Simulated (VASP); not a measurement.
Wanted: the native input for a VASP 6.6.1 run.

| Item | Value |
| --- | --- |
| Task | single point |
| Functional | PBEsol |
| Potentials or basis | VASP PAW PBE potentials, release 64 (Pb_d) |
| Cutoff | 500 eV |
| k mesh | 10 × 10 × 10 |
| Occupations | fermi-dirac, width 0.1 eV |
| Spin | no spin polarisation |
| Dipole correction | no |
| Further INCAR settings | ALGO = Normal; EDIFF = 1e-06; NBANDS = 13 |

The structure of Pb lies in POSCAR:

```
Pb
1.0
    3.1807703396      0.0000000000      0.0000000000
    0.0000000000      3.1807703396      0.0000000000
    0.0000000000      0.0000000000      3.1807703396
Pb
1
Direct
    0.0000000000      0.0000000000      0.0000000000
```

This isn't the form of Pb at room conditions, which is fcc.

The input as run:

INCAR

```
SYSTEM = Pb
PREC = Accurate
ENCUT = 500
EDIFF = 1E-6
ISMEAR = -1
SIGMA = 0.1
LREAL = .False.
LASPH = .True.
NELM = 120
ALGO = Normal
ISIF = 2
LWAVE = .False.
LCHARG = .True.
GGA = PS
LELF = .True.
LVHAR = .True.
NBANDS = 13
GGA_COMPAT = .False.
```

KPOINTS

```
Automatic mesh
0
Gamma
  10 10 10
  0 0 0
```

Potentials or basis: VASP PAW PBE potentials, release 64 (Pb_d).

Run with:

```bash
$ cat potpaw_PBE.64/Pb_d/POTCAR > POTCAR
$ mpirun -np 1 vasp_std > vasp.out
```

It gave:

```
Pressure               : -0.1 GPa
Band gap on the k mesh : zero (bands 7 and 8 overlap by 7.02 eV)
```

Caveat: the PAW data sets were made with another functional, which shifts forces and pressure a little; spin-orbit coupling is left out, which moves the levels of the heavy elements.

Wall time 5.9 s on 1 thread of Intel Xeon 8481C, with other jobs on the host, peak memory 0.15 GiB.
